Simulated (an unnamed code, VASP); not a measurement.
One calculation of Pb, two programs

```
Pb
1.0
     0.00000    2.49141    2.49141
     2.49141    0.00000    2.49141
     2.49141    2.49141    0.00000
Pb
1
Direct
  0.00000 0.00000 0.00000
```

Alike in both runs: task single point; functional LDA; k mesh 9 × 9 × 9; occupations fermi-dirac, width 0.05 eV; non-collinear spin, spin-orbit coupling.

```csv
,VASP,unnamed code
version,VASP 6.6.1,unnamed code
potentials or method,"VASP PAW LDA potentials, release 64 (Pb_d)",unnamed-code PAW
plane-wave cutoff (eV),520,420
valence electrons in the cell,14,14
```

|  | VASP | unnamed code | unnamed code less VASP |
| --- | --- | --- | --- |
| pressure (GPa) | -2.9 | -3.0 | -0.08 |

LDA's correlation is that of Perdew and Zunger in VASP and of Perdew and Wang (1992) in the unnamed code.

Cost of the runs:

- unnamed code: 3.3 s of wall time on 2 threads of an Arm Neoverse V1, started by `dft run input.yaml --threads 2 --pin off --max-ram 5120MiB --backend cpu --events-out ev --progress --plain --runs-dir out`.

Each time is that of a single run on a host shared with other jobs, which can slow it. A run may also have computed things that aren't shown. The unnamed code was a development build. These times show the scale of the cost.
